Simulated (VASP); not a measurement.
Wanted: the native input for a VASP 6.6.1 run.

```
Task                   : single point
Functional             : LDA
Potentials or basis    : VASP PAW LDA potentials, release 64 (Y_sv, Si)
Cutoff                 : 520 eV
k mesh                 : 6 × 6 × 5
Occupations            : methfessel-paxton, width 0.1 eV
Spin                   : no spin polarisation
Dipole correction      : no
Further INCAR settings : ALGO = Normal; EDIFF = 1e-06; NBANDS = 16
```

The structure of YSi2 lies in POSCAR:

```
YSi2
1.0
    3.8435726091      0.0000000000      0.0000000000
   -1.9217863045      3.3286337125      0.0000000000
    0.0000000000      0.0000000000      4.1330884679
Y Si
1 2
Direct
    0.9952300000      0.9995800000      0.9999400000
    0.3346200000      0.6846300000      0.5158100000
    0.6585000000      0.3270400000      0.4952000000
```

One way to write it, as run:

INCAR

```
ALGO = Normal ; EDIFF = 1E-6
ENCUT = 520 ; ISIF = 2
ISMEAR = 1 ; LASPH = T
LCHARG = F ; LREAL = F
LWAVE = F ; NBANDS = 16
NELM = 80 ; PREC = Accurate
SIGMA = 0.1
```

KPOINTS

```
k-points
0
Gamma
  6 6 5
```

Potentials or basis: VASP PAW LDA potentials, release 64 (Y_sv, Si).

The run is started by

```sh
$ cat potpaw_LDA.64/Y_sv/POTCAR potpaw_LDA.64/Si/POTCAR > POTCAR
$ mpirun -np 1 vasp_std > vasp.out
```

Results of the run:

```yaml
Pressure: 6.2 GPa
Largest_force: 1.392 eV/Å
Band_gap_on_the_k_mesh: zero (an odd number of electrons rules out a gap without spin polarisation)
```

Caveat: the cell stands under pressure; forces of over 1 eV/Å act on the atoms, so gaps and moduli don't describe the material at rest.

It took 91 s on 1 thread of Intel Xeon 8259CL, with other jobs on the host, peak memory 0.22 GiB.
